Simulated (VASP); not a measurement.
A run of VASP 6.6.1 is set up as follows.

File INCAR:

```
ALGO     = Normal         # electronic algorithm
EDIFF    = 1E-6           # SCF threshold, eV
EDIFFG   = -0.005         # ionic threshold
ENCUT    = 600            # plane-wave cutoff, eV
GGA      = PE             # functional
IBRION   = 2              # ionic algorithm
ISIF     = 4              # what is computed and relaxed
ISMEAR   = -1             # smearing method
LASPH    = T              # aspherical terms in the spheres
LCHARG   = F              # write CHGCAR
LREAL    = F              # projectors in reciprocal space
LWAVE    = F              # write WAVECAR
NELM     = 100            # most SCF steps
NSW      = 50             # ionic steps
PREC     = Accurate       # precision mode
SIGMA    = 0.08           # smearing width, eV
```

The input KPOINTS:

```
k-points
0
Gamma
  14 14 13
```

POSCAR

```
HfC
1.0
    2.6508979118      0.0000000000      0.0000000000
   -1.3254489559      2.2957449345      0.0000000000
    0.0000000000      0.0000000000      2.3878157414
Hf C
1 1
Direct
    0.0000000000      0.0000000000      0.0000000000
    0.3333333333      0.6666666667      0.5000000000
```

Potentials or basis: VASP PAW PBE potentials, release 64 (Hf_pv, C).

Launch:

```sh
$ cat potpaw_PBE.64/Hf_pv/POTCAR potpaw_PBE.64/C/POTCAR > POTCAR
$ mpirun -np 1 vasp_std > vasp.out
```

Task: What does it give for the band gap on the k mesh?

Result: Zero (bands 7 and 8 overlap by 2.43 eV).

Stress tensor (GPa, compression positive):
```
351.40   0.00   0.00
  0.00 351.40   0.00
  0.00   0.00 351.56
```

Caveat: spin-orbit coupling is left out, which moves the levels of the heavy elements.

The PBE cell relaxation behind this (2 atoms in its input) took 37 s on one MPI rank of Intel Xeon Platinum 8488C (Sapphire Rapids). The host was shared with other jobs, which can slow a run.
